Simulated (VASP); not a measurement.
# Fe (Im-3m) in VASP: a series of runs

Fe is run at these levels: BLYP+D3(BJ), revPBE+D3(BJ); tasks: single point.

Program: VASP 6.6.1. These are calculated values, not measurements. Logs are shortened: lines on timing, memory, paths and dates and some standing lists are left out, and cuts for length are marked.

### 1 The cell of the first run

The structure is cubic, space group Im-3m (No. 229). Conventional cell: a = 2.810 Å, b = 2.810 Å, c = 2.810 Å, α = 90.00°, β = 90.00°, γ = 90.00°. Fe (site symmetry m-3m) has 14 Fe at 2.43 to 2.81 Å within 3.2 Å.

### 2 Single point, BLYP+D3(BJ), collinear spin, ferromagnetic start

INCAR

```
SYSTEM = Fe
AGGAC    = 1.0          
AGGAX    = 1.0          
ALDAC    = 0.0          
ALDAX    = 1.0          
ALGO     = Normal         ! electronic algorithm
EDIFF    = 1E-6           ! SCF threshold, eV
ENCUT    = 520            ! plane-wave cutoff, eV
GGA      = B5             ! functional
ISIF     = 2              ! what is computed and relaxed
ISMEAR   = -1             ! smearing method
ISPIN    = 2              ! spin polarisation
IVDW     = 12             ! dispersion correction
LASPH    = .True.         ! aspherical terms in the spheres
LCHARG   = .True.         ! write CHGCAR
LELF     = .True.         ! ELF
LMAXMIX  = 4              ! l up to which the mixer works
LORBIT   = 11             ! projections on sites
LREAL    = .False.        ! projectors in reciprocal space
LVHAR    = .True.       
LWAVE    = .False.        ! write WAVECAR
MAGMOM   = 3              ! initial moments
NBANDS   = 14             ! bands
NELM     = 150            ! most SCF steps
PREC     = Accurate       ! precision mode
SIGMA    = 0.05           ! smearing width, eV
VDW_A1   = 0.4298       
VDW_A2   = 4.2359       
VDW_S6   = 1.0          
VDW_S8   = 2.6996
```

KPOINTS

```
k-points
0
Gamma
  13 13 13
  0 0 0
```

POSCAR

```
Fe
1.0
    0.0000000000      1.9868789374      1.9868829196
    1.4049202581      0.0000000000      1.9868829196
    1.4049202581      1.9868789374      0.0000000000
Fe
1
Direct
    0.0000000000      0.0000000000      0.0000000000
```

Potentials or basis: VASP PAW PBE potentials, release 64 (Fe).

Run with:

```console
$ cat potpaw_PBE.64/Fe/POTCAR > POTCAR
$ mpirun -np 1 vasp_std > vasp.out
```

OUTCAR:

```text
SYSTEM = Fe
   EDIFF = 1E-6
   ENCUT = 520
   GGA = B5
   ISIF = 2
   ISMEAR = -1
   ISPIN = 2
   IVDW = 12
   LASPH = .True.
   LORBIT = 11
   LREAL = .False.
   NELM = 150
   PREC = Accurate
 IVDW          = 12

 ion  position               nearest neighbor table
   1  0.000  0.000  0.000-

  LATTYP: Found a body centered tetragonal cell.
 ALAT       =     2.8098739559
 C/A-ratio  =     0.9999880992

  Lattice vectors:

 A1 = (  -1.4049202581,   0.0000000000,  -1.9868829196)
 A2 = (  -1.4049202581,   0.0000000000,   1.9868829196)
 A3 = (   1.4049202581,   1.9868789374,   0.0000000000)

Analysis of symmetry for initial positions (statically):
=====================================================================
 Subroutine PRICEL returns:
 Original cell was already a primitive cell.

 Routine SETGRP: Setting up the symmetry group for a
 body centered tetragonal supercell.

 Subroutine GETGRP returns: Found 16 space group operations
 (whereof 16 operations were pure point group operations)
 out of a pool of 16 trial point group operations.

The static configuration has the point symmetry D_4h.

Analysis of symmetry for dynamics (positions and initial velocities):
=====================================================================
 Subroutine PRICEL returns:
 Original cell was already a primitive cell.

 Routine SETGRP: Setting up the symmetry group for a
 body centered tetragonal supercell.

 Subroutine GETGRP returns: Found 16 space group operations
 (whereof 16 operations were pure point group operations)
 out of a pool of 16 trial point group operations.

The dynamic configuration has the point symmetry D_4h.

Analysis of structural, dynamic, and magnetic symmetry:
=====================================================================
 Subroutine PRICEL returns:
 Original cell was already a primitive cell.

 Routine SETGRP: Setting up the symmetry group for a
 body centered tetragonal supercell.

 Subroutine GETGRP returns: Found 16 space group operations
 (whereof 16 operations were pure point group operations)
 out of a pool of 16 trial point group operations.

The overall configuration has the point symmetry D_4h.

 Subroutine INISYM returns: Found 16 space group operations
 (whereof 16 operations are pure point group operations),
 and found     1 'primitive' translations

----------------------------------------------------------------------------------------

                                     Primitive cell

  volume of cell :      11.0924

  direct lattice vectors                    reciprocal lattice vectors
     0.000000000  1.986878937  1.986882920    -0.355892085  0.251650964  0.251650460
     1.404920258  0.000000000  1.986882920     0.355892085 -0.251650964  0.251650460
     1.404920258  1.986878937  0.000000000     0.355892085  0.251650964 -0.251650460

  length of vectors
     2.809873956  2.433414200  2.433410948     0.503304419  0.503304419  0.503304419

  position of ions in fractional coordinates (direct lattice)
     0.000000000  0.000000000  0.000000000

  ion indices of the primitive-cell ions
   primitive index   ion index
                 1           1

----------------------------------------------------------------------------------------

 KPOINTS: k-points

Automatic generation of k-mesh.
 Grid dimensions read from file:
 generate k-points for:   13   13   13

 Generating k-lattice:

  Cartesian coordinates                     Fractional coordinates (reciprocal lattice)
    -0.027376314  0.019357766  0.019357728     0.076923077  0.000000000 -0.000000000
     0.027376314 -0.019357766  0.019357728     0.000000000  0.076923077  0.000000000
     0.027376314  0.019357766 -0.019357728    -0.000000000  0.000000000  0.076923077

  Length of vectors
     0.038715725  0.038715725  0.038715725

  Shift w.r.t. Gamma in fractional coordinates (k-lattice)
     0.000000000  0.000000000  0.000000000

 Subroutine IBZKPT returns following result:
 ===========================================

 Found    196 irreducible k-points:

 Following reciprocal coordinates:
            Coordinates               Weight
  0.000000  0.000000  0.000000      1.000000
  0.076923  0.000000  0.000000      8.000000
  0.076923  0.076923  0.000000      4.000000
  0.153846  0.000000  0.000000      8.000000
  0.153846  0.153846  0.000000      4.000000
  0.230769  0.000000  0.000000      8.000000
[... 16 lines left out ...]
  0.307692  0.307692 -0.076923     16.000000
  0.076923  0.000000 -0.307692     16.000000
 [... further k-points ...]
   k-points           NKPTS =    196   k-points in BZ     NKDIM =    196   number of bands    NBANDS=     14
   number of dos      NEDOS =    301   number of ions     NIONS =      1
   total plane-waves  NPLWV =   7776
   dimension x,y,z NGX =    24 NGY =   18 NGZ =   18
   dimension x,y,z NGXF=    48 NGYF=   36 NGZF=   36
   ions per type =               1
   NGX,Y,Z   is equivalent  to a cutoff of  14.20, 12.30, 12.30 a.u.
   NGXF,Y,Z  is equivalent  to a cutoff of  28.40, 24.59, 24.59 a.u.
 SYSTEM =  Fe
   PREC   = accura    normal or accurate (medium, high low for compatibility)
   ISTART =      0    job   : 0-new  1-cont  2-samecut
   ICHARG =      2    charge: 1-file 2-atom 10-const
   ISPIN  =      2    spin polarized calculation?
   LNONCOLLINEAR =      F non collinear calculations
   LSORBIT =      F    spin-orbit coupling
   LASPH  =      T    aspherical Exc in radial PAW
   ENCUT  =  520.0 eV  38.22 Ry    6.18 a.u.   5.22  4.52  4.52*2*pi/ulx,y,z
   NELM   =    150;   NELMIN=  2; NELMDL= -5     # of ELM steps
   EDIFF  = 0.1E-05   stopping-criterion for ELM
   LREAL  =      F    real-space projection
   EDIFFG = 0.1E-04   stopping-criterion for IOM
   NSW    =      0    number of steps for IOM
   IBRION =     -1    ionic relax: 0-MD 1-quasi-New 2-CG
   NFREE  =      0    steps in history (QN), initial steepest desc. (CG)
   ISIF   =      2    stress and relaxation
   ISYM   =      2    0-nonsym 1-usesym 2-fastsym
   POTIM  = 0.5000    time-step for ionic-motion
   TEBEG  =    0.0;   TEEND  =   0.0 temperature during run
   PSTRESS=    0.0 pullay stress
   NELECT =       8.0000    total number of electrons
   NUPDOWN=      -1.0000    fix difference up-down
   EMIN   =  10.00;   EMAX   =-10.00  energy-range for DOS
   EFERMI =   0.00;   METHOD = LEGACY
   ISMEAR =    -1;   SIGMA  =   0.05  broadening in eV -4-tet -1-fermi 0-gaus
   EFERMI_NEDOS =   21; number of points for ismear=-14 and -15
   IALGO  =     38    algorithm
   IMIX   =      4    mixing-type and parameters
     AMIX     =   0.40;   BMIX     =  1.00
     AMIX_MAG =   1.60;   BMIX_MAG =  1.00
  volume/ion in A,a.u.               =      11.09        74.86
  Fermi-wavevector in a.u.,A,eV,Ry     =   1.468125  2.774354 29.325876  2.155391
  Thomas-Fermi vector in A             =   2.583660
   LORBIT       =     11    0 simple, 1 ext, 2 COOP (PROOUT), +10 PAW based schemes
   GGA     = B5    functional components
   LHFCALC =     F    Hartree Fock is set to
   AEXX    =    0.0000 exact exchange contribution
   IVDW    =    12    specifies the selected vdW correction
   LEPSILON=     F    determine dielectric tensor
   LRPA    =     F    only Hartree local field effects (RPA)
 spin polarized calculation
  energy-cutoff  :      520.00
  volume of cell :       11.09
 maximum number of plane-waves:       321
 NGX is ok and might be reduce to    24

 number of electron       8.0000007 magnetization       2.0791279

 Free energy of the ion-electron system (eV)
  ---------------------------------------------------
  ext. energy  EPLUGINS =         0.00000000
  ---------------------------------------------------
  free energy    TOTEN  =        -7.15235214 eV

  energy without entropy =       -7.14409492  energy(sigma->0) =       -7.14822353

 E-fermi :   6.6090     XC(G=0): -12.6373

 val. band max:        6.6076130893   @ k =   0.0769  -0.2308  -0.3846
 cond. band min:       6.6181560729   @ k =   0.0000  -0.0769  -0.3846
 fundamental gap:      0.0105429837
 Fermi energy:         6.6090489576

 spin component 1

 k-point     1 :       0.0000    0.0000    0.0000
  band No.  band energies     occupation
      1      -1.8341      1.00000
      2       4.2468      1.00000
      3       4.2468      1.00000
      4       4.2469      1.00000
      5       5.5109      1.00000
      6       5.5110      1.00000
      7      32.1216      0.00000
      8      32.1216      0.00000
      9      32.1219      0.00000
     10      37.3820      0.00000
     11      37.3822      0.00000
     12      39.6297      0.00000
     13      39.6301      0.00000
     14      39.6301      0.00000

 k-point     2 :       0.0769    0.0000    0.0000
  band No.  band energies     occupation
      1      -1.5847      1.00000
      2       4.1782      1.00000
      3       4.2413      1.00000
      4       4.3838      1.00000
      5       5.4446      1.00000
      6       5.5165      1.00000
      7      30.5954      0.00000
      8      31.7511      0.00000
      9      31.9606      0.00000
     10      36.4779      0.00000
[... 362 lines left out ...]
 k-point    24 :       0.0769    0.0000   -0.3077
  band No.  band energies     occupation
      1       1.5754      1.00000
      2       3.3723      1.00000
      3       4.5077      1.00000
      4       5.4713      1.00000
      5       5.7589      1.00000
      6       6.7118      0.11363
      7      18.5641      0.00000
      8      25.3188      0.00000
      9      27.9573      0.00000
     10      31.8327      0.00000
     11      35.8200      0.00000
     12      39.3247      0.00000
     13      43.7311      0.00000
     14      48.8734      0.00000

 [... further k-points ...]

 spin component 2

 k-point     1 :       0.0000    0.0000    0.0000
  band No.  band energies     occupation
      1      -1.6730      1.00000
      2       5.9558      1.00000
      3       5.9558      1.00000
      4       5.9558      1.00000
      5       8.1034      0.00000
      6       8.1034      0.00000
      7      31.9104      0.00000
      8      31.9105      0.00000
      9      31.9107      0.00000
     10      37.6488      0.00000
     11      37.6489      0.00000
     12      40.2359      0.00000
     13      40.2363      0.00000
     14      40.2363      0.00000

 k-point     2 :       0.0769    0.0000    0.0000
  band No.  band energies     occupation
      1      -1.4220      1.00000
      2       5.8748      1.00000
      3       5.9425      1.00000
      4       6.1040      0.99996
      5       8.0159      0.00000
      6       8.1094      0.00000
      7      30.6092      0.00000
      8      31.6193      0.00000
      9      31.8316      0.00000
     10      36.8370      0.00000
[... 362 lines left out ...]
 k-point    24 :       0.0769    0.0000   -0.3077
  band No.  band energies     occupation
      1       2.2706      1.00000
      2       4.9291      1.00000
      3       5.7174      1.00000
      4       7.7789      0.00000
      5       8.3015      0.00000
      6       8.5500      0.00000
      7      19.3912      0.00000
      8      25.6321      0.00000
      9      28.4637      0.00000
     10      32.1554      0.00000
     11      36.3711      0.00000
     12      39.5808      0.00000
     13      43.9508      0.00000
     14      49.2060      0.00000

 [... further k-points ...]

------------------------ aborting loop because EDIFF is reached ----------------------------------------

 Edisp (eV)   -0.84442

 E8    (eV) :    -0.6275

  FORCE on cell =-STRESS in cart. coord.  units (eV):
  Direction    XX          YY          ZZ          XY          YZ          ZX
  --------------------------------------------------------------------------------------
  -------------------------------------------------------------------------------------
  Total       0.00454     0.00429     0.00429     0.00000     0.00000     0.00000
  in kB       0.65583     0.62026     0.62026     0.00000     0.00000     0.00000
  external pressure =        0.63 kB  Pullay stress =        0.00 kB

 VOLUME and BASIS-vectors are now :
 -----------------------------------------------------------------------------
  energy-cutoff  :      520.00
  volume of cell :       11.09
      direct lattice vectors                 reciprocal lattice vectors
     0.000000000  1.986878937  1.986882920    -0.355892085  0.251650964  0.251650460
     1.404920258  0.000000000  1.986882920     0.355892085 -0.251650964  0.251650460
     1.404920258  1.986878937  0.000000000     0.355892085  0.251650964 -0.251650460

 POSITION                                       TOTAL-FORCE (eV/Angst)
 -----------------------------------------------------------------------------------
      0.00000      0.00000      0.00000         0.000000      0.000000     -0.000000
 -----------------------------------------------------------------------------------
    total drift:                                0.000000      0.000000      0.000000

  FREE ENERGIE OF THE ION-ELECTRON SYSTEM (eV)
  ---------------------------------------------------
  free  energy   TOTEN  =        -7.9967702679 eV

  energy  without entropy=       -7.9885130424  energy(sigma->0) =       -7.99264166

 total charge

# of ion       s       p       d       tot
------------------------------------------
    1        0.497   0.543   6.318   7.358

 magnetization (x)

# of ion       s       p       d       tot
------------------------------------------
    1       -0.014  -0.054   2.138   2.069
```

Wall time 22 s (1 thread of Intel Xeon 6975P-C (Granite Rapids), shared host); peak memory 0.17 GiB.

What came out:

```
Free energy                                           : -7.9968 eV
Pressure                                              : 0.1 GPa
Net moment                                            : 2.08 μB per cell
Site moments                                          : Fe +2.07 μB
Valence electrons inside the program's atomic spheres : Fe 7.36
Dispersion energy per atom                            : -0.844 eV
```

Caveat: the PAW data sets were made with another functional, which shifts forces and pressure a little.

(Part 1 of 2 ends here.)
